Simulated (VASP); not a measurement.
Write the native input for VASP 6.6.1 that does the following.

```
Task                   : single point
Functional             : PBE
Potentials or basis    : VASP PAW PBE potentials, release 64 (Sc_sv, Al)
Cutoff                 : 500 eV
k mesh                 : 18 × 18 × 18
Occupations            : gaussian, width 0.1 eV
Spin                   : no spin polarisation
Dipole correction      : no
Further INCAR settings : ALGO = Normal; EDIFF = 1e-06; NBANDS = 14
```

The structure of ScAl lies in POSCAR:

```
ScAl
1.0
    0.0000000000      2.8303202323      2.8303202323
    2.8303202323      0.0000000000      2.8303202323
    2.8303202323      2.8303202323      0.0000000000
Sc Al
1 1
Direct
    0.0000000000      0.0000000000      0.0000000000
    0.5000000000      0.5000000000      0.5000000000
```

The cell was generated, and may not be a known phase.

These files were run (other wordings do the same):

INCAR

```
SYSTEM = ScAl
PREC     = Accurate       ! precision mode
ENCUT    = 500            ! plane-wave cutoff, eV
EDIFF    = 1E-6           ! SCF threshold, eV
ISMEAR   = 0              ! smearing method
SIGMA    = 0.1            ! smearing width, eV
LREAL    = .False.        ! projectors in reciprocal space
LASPH    = .True.         ! aspherical terms in the spheres
NELM     = 120            ! most SCF steps
ALGO     = Normal         ! electronic algorithm
ISIF     = 2              ! what is computed and relaxed
LWAVE    = .False.        ! write WAVECAR
LCHARG   = .True.         ! write CHGCAR
GGA      = PE             ! functional
LELF     = .True.         ! ELF
LVHAR    = .True.       
NBANDS   = 14             ! bands
GGA_COMPAT= .False.
```

KPOINTS

```
Automatic mesh
0
Gamma
  18 18 18
  0 0 0
```

Potentials or basis: VASP PAW PBE potentials, release 64 (Sc_sv, Al).

Launch:

```bash
$ cat potpaw_PBE.64/Sc_sv/POTCAR potpaw_PBE.64/Al/POTCAR > POTCAR
$ mpirun -np 1 vasp_std > vasp.out
```

Results of the run:

* Pressure: 0.0 GPa
* Band gap on the k mesh: zero (bands 7 and 8 overlap by 1.61 eV)

It took 100 s on 1 thread of Intel(R) Xeon(R) Processor (Emerald Rapids), with other jobs on the host, peak memory 0.26 GiB.
